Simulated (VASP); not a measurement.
Here is a VASP 6.6.1 calculation.

File INCAR:

```
PREC = Accurate
ENCUT = 520
EDIFF = 1E-6
ISMEAR = -1
SIGMA = 0.1
LREAL = False
LASPH = True
NELM = 100
ALGO = Normal
ISIF = 2
LWAVE = False
LCHARG = True
GGA = B5
ALDAX = 1.0
AGGAX = 1.0
AGGAC = 1.0
ALDAC = 0.0
LELF = True
LVHAR = True
NBANDS = 24
```

Contents of KPOINTS:

```
regular mesh
0
Gamma
  19 19 6
```

POSCAR

```
Fe
1.0
    2.4845588063      0.0000000000      0.0000000000
   -1.2422794032      2.1516910434      0.0000000000
    0.0000000000      0.0000000000      7.9878117839
Fe
4
Direct
    0.0000000000      0.0000000000      0.0000000000
    0.0000000000      0.0000000000      0.5000000000
    0.3333333333      0.6666666667      0.2500000000
    0.6666666667      0.3333333333      0.7500000000
```

Potentials or basis: VASP PAW PBE potentials, release 64 (Fe).

Command:

```console
$ cat potpaw_PBE.64/Fe/POTCAR > POTCAR
$ mpirun -np 1 vasp_std > vasp.out
```

Task: Predict the band gap on the k mesh.

Result: Zero (bands 16 and 17 overlap by 1.61 eV).

Task: Estimate the pressure.

Result: 0.1 GPa.

Caveat: the PAW data sets were made with another functional, which shifts forces and pressure a little; the run has no spin polarisation. Spin polarisation is off, so any magnetic state and its effect on volume and gap are missing.

The BLYP single point behind this (4 atoms in its input) needed 3.7 min on one MPI rank of Intel Xeon 8259CL. The host was shared with other jobs, which can slow a run.
